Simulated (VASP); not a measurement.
## WSe2: single point with PBEsol+D4

The system is WSe2, a slab with vacuum.

```
Se W
1.0
     3.21767    0.00000    0.00000
    -1.60884    2.78658    0.00000
     0.00000    0.00000   24.76000
Se W
2 1
Direct
  0.66667 0.33333 0.31011
  0.66667 0.33333 0.44663
  0.33333 0.66667 0.37836
```

| Property | Result |
| --- | --- |
| Program | VASP 6.6.1 |
| Task | single point |
| Functional | PBEsol |
| Dispersion | D4 |
| Potentials or basis | VASP PAW PBE potentials, release 64 (Se, W_sv) |
| Cutoff | 400 eV |
| k mesh | 12 × 12 × 1 |
| Occupations | gaussian, width 0.04 eV |
| Spin | no spin polarisation |
| Dipole correction | yes |
| Further INCAR settings | ALGO = Normal; EDIFF = 1e-06; NBANDS = 20; NELMDL = -8 |

The largest force is 0.078 eV/Å, the band gap on the k mesh is 1.61 eV (least direct gap 1.92 eV) and the dispersion energy per atom is -0.198 eV.

Forces on the atoms (eV/Å):
```
Se   0.000  0.000 -0.078
Se   0.000  0.000  0.066
W    0.000  0.000  0.011
```

Levels at points of the mesh, in eV from the valence-band top:
```tsv
k point	band 11	band 12	band 13	band 14	band 15	band 16
(0.00, 0.00, 0.00)	-1.03	-1.03	-0.61	3.22	3.22	3.38
(0.50, 0.00, 0.00)	-2.33	-1.08	-0.70	2.76	2.93	3.79
```

It took 49 s on 1 thread of Intel(R) Xeon(R) 6975P-C (Granite Rapids), on a shared host, peak memory 0.31 GiB.

Caveat: the PAW data sets were made with another functional, which shifts forces and pressure a little; spin-orbit coupling is left out, which moves the levels of the heavy elements.
